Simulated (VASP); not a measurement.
## LaI2: single point with r2SCAN

The system is LaI2, a slab with vacuum.

```
CELL_PARAMETERS angstrom
4.34241 0.00000 0.00000
-2.17120 3.76064 0.00000
0.00000 0.00000 20.16210
ATOMIC_POSITIONS crystal
La 0.00000 0.00000 0.50000
I 0.33333 0.66667 0.60322
I 0.33333 0.66667 0.39678
```

- Program: VASP 6.6.1
- Task: single point
- Functional: r2SCAN
- Potentials or basis: VASP PAW PBE potentials, release 64 (La, I)
- Cutoff: 440 eV
- k mesh: 9 × 9 × 1
- Occupations: fermi-dirac, width 0.03 eV
- Spin: no spin polarisation

The largest force is 0.097 eV/Å and the band gap on the k mesh is zero (an odd number of electrons rules out a gap without spin polarisation).

Forces on the atoms (eV/Å):
```
La   0.000  0.000  0.097
I    0.000  0.000 -0.048
I    0.000  0.000 -0.049
```

Levels at points of the mesh, in eV from the Fermi level:
```
           k point  band 8  band 9  band 10  band 11  band 12  band 13  band 14  band 15  band 16  band 17
(0.00, 0.00, 0.00)   -3.67   -3.52    -3.52    -3.34    -3.34     0.38     0.97     1.30     1.30     1.45
```

Wall time 17 min on 1 thread of Intel Xeon 8259CL (shared host), peak memory 0.43 GiB.

Caveat: the PAW data sets were made with another functional, which shifts forces and pressure a little; spin-orbit coupling is left out, which moves the levels of the heavy elements; an odd number of electrons without spin polarisation forces a metal; a magnetic or distorted state may lie lower.
